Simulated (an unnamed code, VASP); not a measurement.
**BN in VASP and in the unnamed code**

INCAR

```
SYSTEM = BN
PREC = Accurate
ENCUT = 600
EDIFF = 1E-6
ISMEAR = -1
SIGMA = 0.01
LREAL = .FALSE.
LASPH = .TRUE.
NELM = 120
ALGO = Normal
ISIF = 2
LWAVE = .FALSE.
LCHARG = .FALSE.
GGA = PE
NBANDS = 16
GGA_COMPAT = .FALSE.
```

Contents of KPOINTS:

```
Automatic mesh
0
G
  13 13 5
  0 0 0
```

File POSCAR:

```
BN
1.0
    2.4883437615      0.0000000000      0.0000000000
   -1.2441718807      2.1549689108      0.0000000000
    0.0000000000      0.0000000000      6.4954828762
B N
2 2
Direct
    0.3335953968      0.6664046028      0.2500000001
    0.6664046028      0.3335953968      0.7500000004
    0.3342158668      0.6657841328      0.7500000004
    0.6657841328      0.3342158668      0.2500000001
```

Input for the unnamed code:

```yaml
crystal:
  lattice:
    - [2.4883437615, 0.0, 0.0]
    - [-1.2441718807, 2.1549689108, 0.0]
    - [0.0, 0.0, 6.4954828762]
  atoms:
    - { symbol: B, position: [0.3335953968, 0.6664046028, 0.2500000001] }
    - { symbol: B, position: [0.6664046028, 0.3335953968, 0.7500000004] }
    - { symbol: "N", position: [0.3342158668, 0.6657841328, 0.7500000004] }
    - { symbol: "N", position: [0.6657841328, 0.3342158668, 0.2500000001] }
basis:
  ecutwfc: 420.0
  ecutrho_ratio: 4
  xc_grid: 2
  fft_grid_basis: typed
  precision: f64
hamiltonian:
  pseudopotentials: { kind: paw, paw: { folder: soft_1 } }
scf:
  max_iter: 100
  self_checks: high
  occupations: { method: fermi_dirac, width: 0.01 }
kpoints:
  mp_grid: { grid: [13, 13, 5] }
  band_path: { path: [VBM, CBM], npoints: 1 }
checkpoint:
  write: "../edges.point.run"
  compress: false
  write_wavefunctions: true
  write_every: 100000
```

Alike in both runs: task single point; functional PBE; k mesh 13 × 13 × 5; occupations fermi-dirac, width 0.01 eV; no spin polarisation.

|  | VASP | unnamed code |
| --- | --- | --- |
| version | VASP 6.6.1 | unnamed code |
| potentials or method | VASP PAW PBE potentials, release 64 (B, N) | plane-wave PAW DFT |
| plane-wave cutoff (eV) | 600 | 420 |
| valence electrons in the cell | 16 | 16 |

|  | VASP | unnamed code | unnamed code less VASP |
| --- | --- | --- | --- |
| gap on the k mesh at the Fermi level (eV) | 4.27 | 4.27 | +0.003 |

Run times:

- unnamed code: 1.1 s of wall time on 4 threads of an Intel Xeon 6975P-C (Granite Rapids), started by `dft run input.yaml --threads 4 --pin off --max-ram 9420MiB --backend cpu --events-out ev --progress --plain --runs-dir out`.

Each time is that of a single run on a shared host, so it is rough. A time includes anything else that the run computed. The unnamed code was a development build.
